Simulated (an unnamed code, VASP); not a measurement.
One calculation of CdS, two programs

```xyz
4
Lattice="4.1242 0.0000 0.0000 -2.0621 3.5717 0.0000 0.0000 0.0000 6.7087" Properties=species:S:1:pos:R:3 pbc="T T T"
Cd    0.0000    2.3811    0.0012
Cd    2.0621    1.1906    3.3555
S     0.0000    2.3811    2.5280
S     2.0621    1.1906    5.8823
```

Alike in both runs: task single point; functional r2SCAN; k mesh 9 × 9 × 4; occupations gaussian, width 0.02 eV; no spin polarisation.

|  | VASP | unnamed code |
| --- | --- | --- |
| version | VASP 6.6.1 | unnamed code |
| potentials or method | VASP PAW PBE potentials, release 64 (Cd, S) | scalar-relativistic, plane waves, PAW |
| plane-wave cutoff (eV) | 550 | 500 |
| valence electrons in the cell | 36 | 52 |

The unnamed code gave:

```
gap on the k mesh at the Fermi level (eV) : 1.70
least direct gap on the mesh (eV)         : 1.70
pressure (GPa)                            : 1.8
```

Task: Estimate VASP's values.

Result: gap on the k mesh at the Fermi level (eV): 1.69; least direct gap on the mesh (eV): 1.69; pressure (GPa): 2.1.

VASP's potentials were made for PBE, not for r2SCAN. The functional is the same, so the differences come from potentials, cutoffs and numerics. VASP's potentials hold 36 valence electrons a cell and the unnamed code's 52, so a difference there can come from the potentials and not from the codes.

Run times:

|  | VASP | unnamed code |
| --- | --- | --- |
| wall time | not given | 7.6 s |
| run on | 1 core | 2 threads |
| processor | Intel Xeon 8259CL | Intel Xeon 6975P-C (Granite Rapids) |
| launch command | `mpirun -np 1 vasp_std > vasp.out` | `dft run input.yaml --threads 2 --pin off --max-ram 5120MiB --backend cpu --events-out ev --progress --plain --runs-dir out` |

Each time is that of a single run on a shared host, so it is rough. A run may also have computed things that aren't shown. The unnamed code was a development build. These times show the scale of the cost.
